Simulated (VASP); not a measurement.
Ga14SiN16 (a cell with a defect):

```
Si Ga N
1.0
     6.43724    0.00000    0.00000
    -3.21862    5.57482    0.00000
     0.00000    0.00000   10.48707
Si Ga N
1 14 16
Direct
  0.32937 0.16479 0.25371
  0.17470 0.33519 0.49792
  0.34562 0.17153 0.74451
  0.16851 0.33320 0.99818
  0.33711 0.66725 0.25121
  0.16621 0.84450 0.49554
  0.33300 0.66668 0.74934
  0.16821 0.83897 0.99926
  0.82898 0.15465 0.25229
  0.83951 0.16922 0.74575
  0.66480 0.33231 0.99695
  0.82601 0.66078 0.25423
  0.64907 0.82241 0.50668
  0.83898 0.66616 0.74662
  0.66601 0.83300 0.99732
  0.31606 0.16410 0.41707
  0.17697 0.32245 0.19047
  0.33399 0.16842 0.93722
  0.17406 0.33471 0.68663
  0.32433 0.66603 0.43761
  0.17873 0.85427 0.19200
  0.33088 0.66710 0.93995
  0.17241 0.83879 0.68593
  0.84828 0.13727 0.43544
  0.64232 0.31507 0.19314
  0.83562 0.16761 0.94089
  0.67779 0.33712 0.70040
  0.83446 0.69336 0.43561
  0.66395 0.82723 0.18555
  0.83589 0.66803 0.94133
  0.66719 0.83212 0.69266
```

Base run:

```yaml
Program: VASP 6.6.1
Functional: PBE
Potentials_or_basis: VASP PAW PBE potentials, release 64 (Si, Ga_d, N)
Cutoff: 520 eV
k_mesh: 2 × 2 × 2, shifted
Occupations: fermi-dirac, width 0.01 eV
Spin: no spin polarisation
```

Its results: band gap on the k mesh 0.10 eV; pressure -2.0 GPa; largest force 0.416 eV/Å.

Q: The run is repeated on the same cell with these changes: further incar settings from LREAL = Auto; ALGO = Normal; EDIFF = 1e-06; NBANDS = 154; ISYM = -1 to LREAL = Auto; ALGO = Normal; EDIFF = 1e-07; NBANDS = 154. What comes out?

A: Band gap on the k mesh 0.04 eV; pressure -2.0 GPa; largest force 0.397 eV/Å.

Caveats: some runs use coarse meshes.

A k mesh can miss the band edges.

Timing: of two timed runs behind this (PBE single point; inputs of 31 atoms), the shorter took 13 min of wall time and the longer 39 min, on one MPI rank of AMD EPYC 7R43 (Zen 3) or Intel Xeon Platinum 8259CL (Skylake/Cascade Lake). Launch command: `mpirun -np 1 vasp_std > vasp.out`. The hosts were shared, so the times are rough.
